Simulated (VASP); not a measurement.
# InAs in VASP: a series of runs

Runs on InAs. Level: PBE+D3(BJ). Tasks: single point.

All numbers are computed with VASP 6.6.1; they aren't measurements. Logs are shortened: lines on timing, memory, paths and dates and some standing lists are left out, and cuts for length are marked.

### 1 The cell of the first run

The cell holds a slab with vacuum, 4 atoms: a = 4.335 Å, b = 4.335 Å, c = 18.839 Å, α = 90.00°, β = 90.00°, γ = 120.00°.

### 2 Single point, PBE+D3(BJ) (layers slid over each other, then relaxed in part)

INCAR reads:

```
  PREC = Accurate
  ENCUT = 400
  EDIFF = 1E-6
  ISMEAR = 0
  SIGMA = 0.05
  LREAL = False
  LASPH = True
  NELM = 120
  ALGO = Normal
  ISIF = 2
  LWAVE = False
  LCHARG = False
  LDIPOL = True
  IDIPOL = 3
  DIPOL = 0.5 0.5 0.351
  GGA = PE
  IVDW = 12
  NBANDS = 26
  GGA_COMPAT = False
  NELMDL = -8
```

KPOINTS reads:

```
regular mesh
0
Gamma
  6 6 1
```

POSCAR reads:

```
InAs
1.0
    4.3353545871      0.0000000000      0.0000000000
   -2.1676772936      3.7545272069      0.0000000000
    0.0000000000      0.0000000000     18.8390631830
In As
2 2
Direct
    0.3333333333      0.6666666666      0.2806219757
    0.6666666667      0.8333333333      0.4658957981
    0.6666666667      0.3333333334      0.2388653807
    0.3333333333      1.1666666666      0.4205977822
```

Potentials or basis: VASP PAW PBE potentials, release 64 (In_d, As).

On the command line:

```sh
> cat potpaw_PBE.64/In_d/POTCAR potpaw_PBE.64/As/POTCAR > POTCAR
> mpirun -np 1 vasp_std > vasp.out
```

OUTCAR:

```text
PREC = Accurate
   ENCUT = 400
   EDIFF = 1E-6
   ISMEAR = 0
   LREAL = False
   LASPH = True
   NELM = 120
   ISIF = 2
   GGA = PE
   IVDW = 12
   NELMDL = -8
 IVDW          = 12

 ion  position               nearest neighbor table
   1  0.333  0.667  0.281-   3 2.62   3 2.62   3 2.62   4 3.41   4 3.41   2 3.71
   2  0.667  0.833  0.466-   4 2.64   4 2.64   4 2.64   1 3.71
   3  0.667  0.333  0.239-   1 2.62   1 2.62   1 2.62
   4  0.333  0.167  0.421-   2 2.64   2 2.64   2 2.64   1 3.41   1 3.41

  LATTYP: Found a hexagonal cell.
 ALAT       =     4.3353545871
 C/A-ratio  =     4.3454492140

  Lattice vectors:

 A1 = (   4.3353545871,   0.0000000000,   0.0000000000)
 A2 = (  -2.1676772936,   3.7545272069,   0.0000000000)
 A3 = (   0.0000000000,   0.0000000000,  18.8390631830)

Analysis of symmetry for initial positions (statically):
=====================================================================
 Subroutine PRICEL returns:
 Original cell was already a primitive cell.

 Routine SETGRP: Setting up the symmetry group for a
 hexagonal supercell.

 Subroutine GETGRP returns: Found  2 space group operations
 (whereof  2 operations were pure point group operations)
 out of a pool of 24 trial point group operations.

The static configuration has the point symmetry C_1h.

Analysis of symmetry for dynamics (positions and initial velocities):
=====================================================================
 Subroutine PRICEL returns:
 Original cell was already a primitive cell.

 Routine SETGRP: Setting up the symmetry group for a
 hexagonal supercell.

 Subroutine GETGRP returns: Found  2 space group operations
 (whereof  2 operations were pure point group operations)
 out of a pool of 24 trial point group operations.

The dynamic configuration has the point symmetry C_1h.

 Subroutine INISYM returns: Found  2 space group operations
 (whereof  2 operations are pure point group operations),
 and found     1 'primitive' translations

----------------------------------------------------------------------------------------

                                     Primitive cell

  volume of cell :     306.6473

  direct lattice vectors                    reciprocal lattice vectors
     4.335354587  0.000000000  0.000000000     0.230661640  0.133172560  0.000000000
    -2.167677294  3.754527207  0.000000000     0.000000000  0.266345120  0.000000000
     0.000000000  0.000000000 18.839063183     0.000000000  0.000000000  0.053081196

  length of vectors
     4.335354587  4.335354587 18.839063183     0.266345120  0.266345120  0.053081196

  position of ions in fractional coordinates (direct lattice)
     0.333333333  0.666666667  0.280621976
[... 79 lines left out ...]
   TEBEG  =    0.0;   TEEND  =   0.0 temperature during run
   PSTRESS=    0.0 pullay stress
   NELECT =      36.0000    total number of electrons
   NUPDOWN=      -1.0000    fix difference up-down
   EMIN   =  10.00;   EMAX   =-10.00  energy-range for DOS
   EFERMI =   0.00;   METHOD = LEGACY
   ISMEAR =     0;   SIGMA  =   0.05  broadening in eV -4-tet -1-fermi 0-gaus
   EFERMI_NEDOS =   21; number of points for ismear=-14 and -15
   IALGO  =     38    algorithm
   IMIX   =      4    mixing-type and parameters
     AMIX     =   0.40;   BMIX     =  1.00
     AMIX_MAG =   1.60;   BMIX_MAG =  1.00
  volume/ion in A,a.u.               =      76.66       517.34
  Fermi-wavevector in a.u.,A,eV,Ry     =   0.801609  1.514821  8.742791  0.642577
  Thomas-Fermi vector in A             =   1.909129
   LORBIT       =      0    0 simple, 1 ext, 2 COOP (PROOUT), +10 PAW based schemes
   GGA     = PE    functional components
   LHFCALC =     F    Hartree Fock is set to
   AEXX    =    0.0000 exact exchange contribution
   IVDW    =    12    specifies the selected vdW correction
   LEPSILON=     F    determine dielectric tensor
   LRPA    =     F    only Hartree local field effects (RPA)
 non-spin polarized calculation
 Gauss-broadening in eV      SIGMA  =   0.05
  energy-cutoff  :      400.00
  volume of cell :      306.65
 maximum number of plane-waves:      5613
   NGX = 15   NGY = 15   NGZ = 61

 number of electron      35.9999981 magnetization

 dipolmoment           0.000000      0.000000     -0.120924 electrons x Angstroem

 Free energy of the ion-electron system (eV)
  ---------------------------------------------------
  ext. energy  EPLUGINS =         0.00000000
  ---------------------------------------------------
  free energy    TOTEN  =       -13.80766005 eV

  energy without entropy =      -13.80765708  energy(sigma->0) =      -13.80765856

 E-fermi :  -1.1447     XC(G=0):  -4.0375

 val. band max:       -1.2765665738   @ k =   0.3333   0.3333   0.0000
 cond. band min:      -1.0172181919   @ k =   0.5000   0.0000   0.0000
 fundamental gap:      0.2593483819
 Fermi energy:        -1.1446601409

 k-point     1 :       0.0000    0.0000    0.0000
  band No.  band energies     occupation
      1     -15.9319      2.00000
      2     -15.8575      2.00000
      3     -15.8573      2.00000
      4     -15.7749      2.00000
      5     -15.7699      2.00000
      6     -15.5722      2.00000
[... 366 lines left out ...]
     25       4.4489      0.00000
     26       5.4164      0.00000

------------------------ aborting loop because EDIFF is reached ----------------------------------------

 vacuum level on the upper side and lower side of the slab       (xc-potential included)        -0.659         0.637

 Edisp (eV)   -0.85559

 E8    (eV) :    -0.4139

  FORCE on cell =-STRESS in cart. coord.  units (eV):
  Direction    XX          YY          ZZ          XY          YZ          ZX
  --------------------------------------------------------------------------------------
  -------------------------------------------------------------------------------------
  Total      -0.43835    -0.58421    -0.03466     0.12632    -0.11185    -0.19374
  in kB      -2.29032    -3.05239    -0.18107     0.65998    -0.58442    -1.01224
  external pressure =       -1.84 kB  Pullay stress =        0.00 kB

 VOLUME and BASIS-vectors are now :
 -----------------------------------------------------------------------------
  energy-cutoff  :      400.00
  volume of cell :      306.65
      direct lattice vectors                 reciprocal lattice vectors
     4.335354587  0.000000000  0.000000000     0.230661640  0.133172560  0.000000000
    -2.167677294  3.754527207  0.000000000     0.000000000  0.266345120  0.000000000
     0.000000000  0.000000000 18.839063183     0.000000000  0.000000000  0.053081196

 POSITION                                       TOTAL-FORCE (eV/Angst)
 -----------------------------------------------------------------------------------
     -0.00000      2.50302      5.28666        -0.149267     -0.086179      0.005532
      1.08384      3.12877      8.77704         0.196587      0.113499      0.007738
      2.16768      1.25151      4.50000         0.220552      0.127335     -0.004828
      1.08384      0.62575      7.92367        -0.267871     -0.154656     -0.008442
 -----------------------------------------------------------------------------------
    total drift:                                0.000015      0.000008      0.000901

  FREE ENERGIE OF THE ION-ELECTRON SYSTEM (eV)
  ---------------------------------------------------
  free  energy   TOTEN  =       -14.6632453457 eV

  energy  without entropy=      -14.6632423802  energy(sigma->0) =      -14.66324386

 vacuum level on the upper side and lower side of the slab         2.590         3.932
```

OSZICAR:

```text
N       E                     dE             d eps       ncg     rms          rms(c)
DAV:   1     0.255108006954E+03    0.25511E+03   -0.13080E+04   708   0.950E+02
DAV:   2     0.106894660436E+02   -0.24442E+03   -0.23884E+03   772   0.270E+02
DAV:   3    -0.136340902389E+02   -0.24324E+02   -0.24191E+02   834   0.113E+02
[... 18 lines left out ...]
DAV:  22    -0.138076316209E+02   -0.43050E-04   -0.13467E-06   628   0.369E-03    0.716E-04
DAV:  23    -0.138076483643E+02   -0.16743E-04   -0.65152E-07   588   0.232E-03    0.573E-04
DAV:  24    -0.138076564433E+02   -0.80790E-05   -0.39184E-07   524   0.153E-03    0.242E-04
DAV:  25    -0.138076593987E+02   -0.29555E-05   -0.16918E-07   526   0.943E-04    0.200E-04
DAV:  26    -0.138076600453E+02   -0.64653E-06   -0.35412E-08   524   0.607E-04
   1 F= -.14663245E+02 E0= -.14663244E+02  d E =-.296544E-05
```

stdout:

```text
POSCAR found type information on POSCAR InAs
 POSCAR found :  2 types and       4 ions
 scaLAPACK will be used
 LDA part: xc-table for (Slater+PW92), standard interpolation
 POSCAR, INCAR and KPOINTS ok, starting setup
 FFT: planning ... GRIDC
 FFT: planning ... GRID_SOFT
 FFT: planning ... GRID
 WAVECAR not read
 entering main loop
```

Run time: 2.7 min. Hardware: 1 thread of Intel Xeon 8481C, shared host; peak memory 0.34 GiB.

What came out:

```
Free energy                : -14.6632 eV
Largest force              : 0.309 eV/Å
Band gap on the k mesh     : 0.26 eV (least direct gap 0.28 eV)
Dispersion energy per atom : -0.214 eV
```

Forces on the atoms (eV/Å):
```
In  -0.149 -0.086  0.006
In   0.197  0.113  0.008
As   0.221  0.127 -0.005
As  -0.268 -0.155 -0.008
```

Caveat: the cell differs from its parent crystal (layers slid over each other, then relaxed in part); semilocal functionals underestimate gaps, and a narrow one can read as zero; spin-orbit coupling is left out, which moves the levels of the heavy elements.

### 3 Single point, PBE+D3(BJ) (layers slid over each other, then relaxed in part)

INCAR reads:

```
PREC = Accurate
ENCUT = 400
EDIFF = 1E-6
ISMEAR = 0
SIGMA = 0.05
LREAL = False
LASPH = True
NELM = 120
ALGO = Normal
ISIF = 2
LWAVE = False
LCHARG = True
LDIPOL = True
IDIPOL = 3
DIPOL = 0.5 0.5 0.352
GGA = PE
IVDW = 12
LELF = True
LVHAR = True
LVACPOTAV = True
NBANDS = 26
GGA_COMPAT = False
NELMDL = -8
```

KPOINTS is that of step 2.

POSCAR reads:

```
InAs
1.0
    4.3353545871      0.0000000000      0.0000000000
   -2.1676772936      3.7545272069      0.0000000000
    0.0000000000      0.0000000000     18.8390631830
In As
2 2
Direct
    0.3333333333      0.6666666666      0.2789120278
    1.0000000000      0.5000000000      0.4656582393
    0.6666666667      0.3333333333      0.2388653807
    0.6666666667      0.8333333333      0.4260469792
```

Potentials or basis: VASP PAW PBE potentials, release 64 (In_d, As).

On the command line:

```sh
> cat potpaw_PBE.64/In_d/POTCAR potpaw_PBE.64/As/POTCAR > POTCAR
> mpirun -np 1 vasp_std > vasp.out
```

It took 2.6 min on 1 thread of Intel Xeon 8481C, shared host; peak memory 0.34 GiB.

Results (log left out):

| Quantity | Value |
| --- | --- |
| Free energy | -14.7644 eV |
| Largest force | 0.170 eV/Å |
| Band gap on the k mesh | 0.21 eV (least direct gap 0.34 eV) |
| Dispersion energy per atom | -0.212 eV |

Forces on the atoms (eV/Å):
```
In   0.147  0.085  0.001
In  -0.122 -0.070  0.006
As  -0.073 -0.042 -0.003
As   0.048  0.027 -0.004
```

Levels at points of the mesh, in eV from the valence-band top:
```csv
k point,band 14,band 15,band 16,band 17,band 18,band 19,band 20,band 21,band 22,band 23
"(0.00, 0.00, 0.00)",-2.12,-1.05,-1.00,-0.07,0.00,0.42,0.91,2.01,3.76,3.84
"(0.50, 0.00, 0.00)",-4.92,-2.26,-2.21,-1.17,-0.41,0.21,1.77,2.43,3.06,4.73
"(0.00, 0.50, 0.00)",-5.16,-2.30,-1.98,-1.22,-0.68,0.67,1.41,2.18,3.57,4.73
```

Caveat: the cell differs from its parent crystal (layers slid over each other, then relaxed in part); semilocal functionals underestimate gaps, and a narrow one can read as zero; spin-orbit coupling is left out, which moves the levels of the heavy elements.
